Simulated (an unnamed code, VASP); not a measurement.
**Fe: VASP beside the unnamed code**

File POSCAR:

```
Fe
1.0
   -2.2266965569      2.2266965569      1.2147040754
    2.2266965569     -2.2266965569      1.2147040754
    2.2266965569      2.2266965569     -1.2147040754
Fe
2
Direct
    0.0000000000      0.0000000000      0.0000000000
    0.7500000000      0.2500000000      0.5000000000
```

File INCAR.step1:

```
ALGO     = Normal         # electronic algorithm
EDIFF    = 1E-4           # SCF threshold, eV
ENCUT    = 520            # plane-wave cutoff, eV
GGA      = PE             # functional
ISMEAR   = 0              # smearing method
ISPIN    = 2              # spin polarisation
LASPH    = True           # aspherical terms in the spheres
LCHARG   = False          # write CHGCAR
LMAXMIX  = 4              # l up to which the mixer works
LREAL    = False          # projectors in reciprocal space
LWAVE    = True           # write WAVECAR
MAGMOM   = 4 4            # initial moments
NBANDS   = 19             # bands
NELM     = 150            # most SCF steps
PREC     = Accurate       # precision mode
SIGMA    = 0.1            # smearing width, eV
```

The input INCAR.step2:

```
ALGO     = Normal         # electronic algorithm
EDIFF    = 1E-7           # SCF threshold, eV
ENCUT    = 520            # plane-wave cutoff, eV
ISIF     = 2              # what is computed and relaxed
ISMEAR   = 0              # smearing method
ISPIN    = 2              # spin polarisation
ISTART   = 1            
LASPH    = True           # aspherical terms in the spheres
LCHARG   = False          # write CHGCAR
LMAXMIX  = 4              # l up to which the mixer works
LMIXTAU  = True         
LORBIT   = 11             # projections on sites
LREAL    = False          # projectors in reciprocal space
LWAVE    = False          # write WAVECAR
MAGMOM   = 4 4            # initial moments
METAGGA  = R2SCAN         # meta-GGA
NBANDS   = 19             # bands
NELM     = 150            # most SCF steps
PREC     = Accurate       # precision mode
SIGMA    = 0.1            # smearing width, eV
```

File KPOINTS:

```
k-points
0
Gamma
  8 8 8
```

Input for the unnamed code:

```yaml
crystal:
  lattice:
    - [-2.2266965569, 2.2266965569, 1.2147040754]
    - [2.2266965569, -2.2266965569, 1.2147040754]
    - [2.2266965569, 2.2266965569, -1.2147040754]
  atoms:
    - { symbol: Fe, position: [0.0, 0.0, 0.0], spin: 4.0 }
    - { symbol: Fe, position: [0.75, 0.25, 0.5], spin: 4.0 }
basis:
  ecutwfc: 500
kpoints:
  mp_grid: { grid: [8, 8, 8] }
hamiltonian:
  xc: r2scan
scf:
  occupations: { method: gaussian, width: 0.1 }
  lower_state_search: "off"
output:
  forces: true
  stress: true
  eigenvalues: true
  populations: true
magnetization:
  spin_polarized: true
```

Alike in both runs: task single point; functional r2SCAN; k mesh 8 × 8 × 8; occupations gaussian, width 0.1 eV; collinear spin.

|  | VASP | unnamed code |
| --- | --- | --- |
| version | VASP 6.6.1 | unnamed code |
| potentials or method | VASP PAW PBE potentials, release 64 (Fe) | scalar-relativistic, plane waves, PAW |
| plane-wave cutoff (eV) | 520 | 500 |
| valence electrons in the cell | 16 | 32 |

|  | VASP | unnamed code | unnamed code less VASP |
| --- | --- | --- | --- |
| gap on the k mesh at the Fermi level (eV) | none | none | - |
| pressure (GPa) | 14.2 | 14.4 | +0.24 |
| traceless stress, the component that is largest in VASP (GPa) | -4.70 | -4.78 | -0.083 |
| net moment per atom (μB) | 2.76 | 2.76 | 0.000 |
| size of the moment on the site where the two differ most (μB) | 2.79 | 2.79 | +0.001 |

VASP's potentials were made for PBE, not for r2SCAN. Site moments also hang on the region over which each program counts them. A gap of «none» marks a metal or a gap that the smearing closes. VASP's potentials hold 16 valence electrons a cell and the unnamed code's 32, so a difference there can come from the potentials and not from the codes. The unnamed code's warnings: stability check not made.

The k mesh is coarse, so the values compare programs but aren't converged.
